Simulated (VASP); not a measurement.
# H3C2N: single point with PBEsol

H3C2N:

```
CELL_PARAMETERS angstrom
8.05175 0.00000 0.00000
0.00000 8.05175 0.00000
0.00000 0.00000 8.05175
ATOMIC_POSITIONS crystal
C 0.20670 0.94702 0.66009
C 0.23587 0.10634 0.73832
C 0.40469 0.57121 0.89439
C 0.37776 0.57097 0.71335
C 0.63664 0.52254 0.29572
C 0.52197 0.41000 0.21870
C 0.24582 0.95143 0.22242
C 0.13958 0.85114 0.12550
C 0.92440 0.43623 0.87018
C 0.90835 0.29340 0.98138
C 0.86184 0.00284 0.38610
C 0.74391 0.97381 0.51853
N 0.25531 0.23905 0.79572
N 0.35176 0.58287 0.57217
N 0.44065 0.29334 0.18512
N 0.06395 0.77871 0.02575
N 0.88657 0.18939 0.07846
N 0.64613 0.95570 0.61934
H 0.31312 0.91954 0.58525
H 0.18940 0.85939 0.75695
H 0.09856 0.96385 0.56876
H 0.51025 0.65319 0.93236
H 0.28902 0.61528 0.93790
H 0.41236 0.44480 0.93913
H 0.67098 0.63432 0.22653
H 0.59131 0.54404 0.41723
H 0.75494 0.44931 0.31280
H 0.33666 0.01137 0.13567
H 0.19080 0.06189 0.27798
H 0.31481 0.88760 0.31712
H 0.99899 0.53991 0.93029
H 0.99367 0.38824 0.76372
H 0.78862 0.46707 0.84748
H 0.95741 0.91327 0.36057
H 0.81428 0.03709 0.26699
H 0.93042 0.11194 0.42505
```

| Item | Value |
| --- | --- |
| Program | VASP 6.6.1 |
| Task | single point |
| Functional | PBEsol |
| Potentials or basis | VASP PAW PBE potentials, release 64 (C, N, H) |
| Cutoff | 520 eV |
| k mesh | 1 × 1 × 1 |
| Occupations | fermi-dirac, width 0.02 eV |
| Spin | no spin polarisation |

| Quantity | Value |
| --- | --- |
| Pressure | 1.4 GPa |
| Largest force | 3.450 eV/Å |
| Band gap on the k mesh | 6.14 eV |

Forces on the atoms (eV/Å):
```
C   -0.982  2.100 -1.141
C    0.040  1.229  0.206
C    0.892  0.131 -1.920
C    0.676  0.168  1.271
C    1.581 -0.989 -0.957
C   -0.597 -1.709  0.114
C    1.013  1.222 -0.602
C   -0.277 -0.024 -0.561
C   -0.642 -0.574  1.009
C    0.314  1.129 -0.112
C   -0.078  0.530  1.337
C    2.053 -0.133 -2.770
N   -0.170 -1.239 -0.341
N   -0.102 -0.018 -0.596
N    0.546  1.211  0.038
N   -0.189 -0.268  0.137
N    0.020 -0.456  0.101
N   -2.113 -0.414  2.240
H    0.932 -0.490 -0.345
H   -0.533 -1.231  0.640
H    0.777 -0.489  1.181
H   -0.474 -0.351 -0.253
H   -1.256  0.822  1.037
H    0.331 -0.535  0.082
H   -0.281  0.204 -0.052
H   -0.638  0.774  1.353
H   -0.448  0.348 -0.219
H   -0.116 -0.265  0.241
H   -0.581  0.149  0.104
H    0.367 -0.694  0.554
H   -0.822 -0.585 -0.365
H   -0.100  0.291 -0.545
H    1.165  0.314 -0.358
H    0.188 -1.151  0.277
H   -0.896  0.248 -0.858
H    0.396  0.749  0.071
```

Stress tensor (GPa, compression positive):
```
 0.97 -0.70 -1.07
-0.70  0.98 -0.43
-1.07 -0.43  2.20
```

Levels at points of the mesh, in eV from the valence-band top:
```
           k point  band 45  band 46  band 47  band 48  band 49  band 50  band 51  band 52
(0.00, 0.00, 0.00)    -0.20    -0.19    -0.12     0.00     6.14     6.46     6.58     6.77
```

It took 62 s on 1 thread of Intel Xeon 8481C (shared host), peak memory 0.47 GiB.

Caveat: the k points lie up to 0.78 Å⁻¹ apart; the PAW data sets were made with another functional, which shifts forces and pressure a little.
